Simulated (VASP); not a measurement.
Wanted: the native input for a VASP 6.6.1 run.

| Quantity | Value |
| --- | --- |
| Task | single point |
| Functional | PBEsol |
| Potentials or basis | VASP PAW PBE potentials, release 64 (Te, Mo_sv) |
| Cutoff | 400 eV |
| k mesh | 12 × 12 × 1 |
| Occupations | gaussian, width 0.03 eV |
| Spin | no spin polarisation |
| Dipole correction | yes |
| Further INCAR settings | ALGO = Normal; EDIFF = 1e-06; NBANDS = 20; NELMDL = -8 |

The structure of Te2Mo lies in POSCAR:

```
Te2Mo
1.0
    3.4910011013      0.0000000000      0.0000000000
   -1.7455005507      3.0232956384      0.0000000000
    0.0000000000      0.0000000000     31.0400000020
Te Mo
2 1
Direct
    0.6666666667      0.3333333333      0.2257304299
    0.6666666667      0.3333333333      0.3419242092
    0.3333333333      0.6666666667      0.2838273196
```

The input as run:

INCAR

```
PREC = Accurate
ENCUT = 400
EDIFF = 1E-6
ISMEAR = 0
SIGMA = 0.03
LREAL = F
LASPH = T
NELM = 120
ALGO = Normal
ISIF = 2
LWAVE = F
LCHARG = T
LDIPOL = T
IDIPOL = 3
DIPOL = 0.5 0.5 0.284
GGA = PS
LELF = T
LVHAR = T
LVACPOTAV = T
NBANDS = 20
GGA_COMPAT = F
NELMDL = -8
```

KPOINTS

```
regular mesh
0
Gamma
  12 12 1
```

Potentials or basis: VASP PAW PBE potentials, release 64 (Te, Mo_sv).

Launch:

```bash
$ cat potpaw_PBE.64/Te/POTCAR potpaw_PBE.64/Mo_sv/POTCAR > POTCAR
$ mpirun -np 1 vasp_std > vasp.out
```

It gave:

| Quantity | Value |
| --- | --- |
| Largest force | 0.033 eV/Å |
| Band gap on the k mesh | 1.20 eV |

Caveat: the PAW data sets were made with another functional, which shifts forces and pressure a little; spin-orbit coupling is left out, which moves the levels of the heavy elements.

Wall time 5.4 min on 1 thread of Intel Xeon 8481C (shared host), peak memory 0.38 GiB.
